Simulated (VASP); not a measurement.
Write the native input for VASP 6.6.1 that does the following.

* Task: single point
* Functional: PBE
* Potentials or basis: VASP PAW PBE potentials, release 64 (W_sv)
* Cutoff: 520 eV
* k mesh: 22 × 22 × 22
* Occupations: gaussian, width 0.15 eV
* Spin: no spin polarisation
* Dipole correction: no
* Further INCAR settings: ALGO = Fast; EDIFF = 1e-07; NBANDS = 13

The structure of W lies in POSCAR:

```
W
1.0
   -2.5467765100      1.7604250741      1.7604250741
    1.7604250741     -2.5467765100      1.7604250741
    1.7604250741      1.7604250741     -2.5467765100
W
1
Direct
    0.0000000000      0.0000000000      0.0000000000
```

One way to write it, as run:

INCAR

```
PREC     = Accurate       # precision mode
ENCUT    = 520            # plane-wave cutoff, eV
EDIFF    = 1E-7           # SCF threshold, eV
ISMEAR   = 0              # smearing method
SIGMA    = 0.15           # smearing width, eV
LREAL    = F              # projectors in reciprocal space
LASPH    = T              # aspherical terms in the spheres
NELM     = 80             # most SCF steps
ALGO     = Fast           # electronic algorithm
ISIF     = 2              # what is computed and relaxed
LWAVE    = F              # write WAVECAR
LCHARG   = F              # write CHGCAR
GGA      = PE             # functional
NBANDS   = 13             # bands
```

KPOINTS

```
regular mesh
0
Gamma
  22 22 22
```

Potentials or basis: VASP PAW PBE potentials, release 64 (W_sv).

Command:

```console
$ cat potpaw_PBE.64/W_sv/POTCAR > POTCAR
$ mpirun -np 1 vasp_std > vasp.out
```

Results of the run:

* Pressure: 261.4 GPa
* Band gap on the k mesh: zero (bands 7 and 8 overlap by 8.51 eV)

Caveat: atoms lie so close that the PAW spheres overlap strongly, which falsifies energies and pressures; the cell stands under pressure; spin-orbit coupling is left out, which moves the levels of the heavy elements.

It took 3.1 min on 1 thread of Intel(R) Xeon(R) 6975P-C (Granite Rapids), with other jobs on the host, peak memory 0.35 GiB.
